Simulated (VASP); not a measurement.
A run of VASP 6.6.1 is set up as follows.

The input INCAR:

```
PREC = Accurate
ENCUT = 520
EDIFF = 1E-6
ISMEAR = -1
SIGMA = 0.1
LREAL = False
LASPH = True
NELM = 80
ALGO = Normal
ISIF = 2
LWAVE = False
LCHARG = False
GGA = PS
NBANDS = 18
```

File KPOINTS:

```
Automatic mesh
0
Gamma
  15 15 15
```

File POSCAR:

```
Si2Mo
1.0
   -1.6390396916      1.6390396916      4.0264034424
    1.6390396916     -1.6390396916      4.0264034424
    1.6390396916      1.6390396916     -4.0264034424
Si Mo
2 1
Direct
    0.3330000000      0.3330000000      0.0000000000
    0.6670000000      0.6670000000      0.0000000000
    0.0000000000      0.0000000000      0.0000000000
```

Potentials or basis: VASP PAW PBE potentials, release 64 (Si, Mo_sv).

The run is started by

```console
$ cat potpaw_PBE.64/Si/POTCAR potpaw_PBE.64/Mo_sv/POTCAR > POTCAR
$ mpirun -np 1 vasp_std > vasp.out
```

Question: What does it give for the band gap on the k mesh?

Answer: Zero (bands 11 and 12 overlap by 0.93 eV).

Question: Estimate the pressure.

Answer: -15.3 GPa.

Question: What does it give for the largest force?

Answer: 0.415 eV/Å.

Forces in eV/Å, atoms in the order of the input:
```
Si   0.000  0.000  0.415
Si   0.000  0.000 -0.415
Mo   0.000  0.000  0.000
```

Caveat: the cell stands under tension; the PAW data sets were made with another functional, which shifts forces and pressure a little.

Timing: the PBEsol single point behind this (3 atoms in its input) took 2.6 min of wall time on one MPI rank of Intel Xeon 6975P-C (Granite Rapids). The host was shared with other jobs.
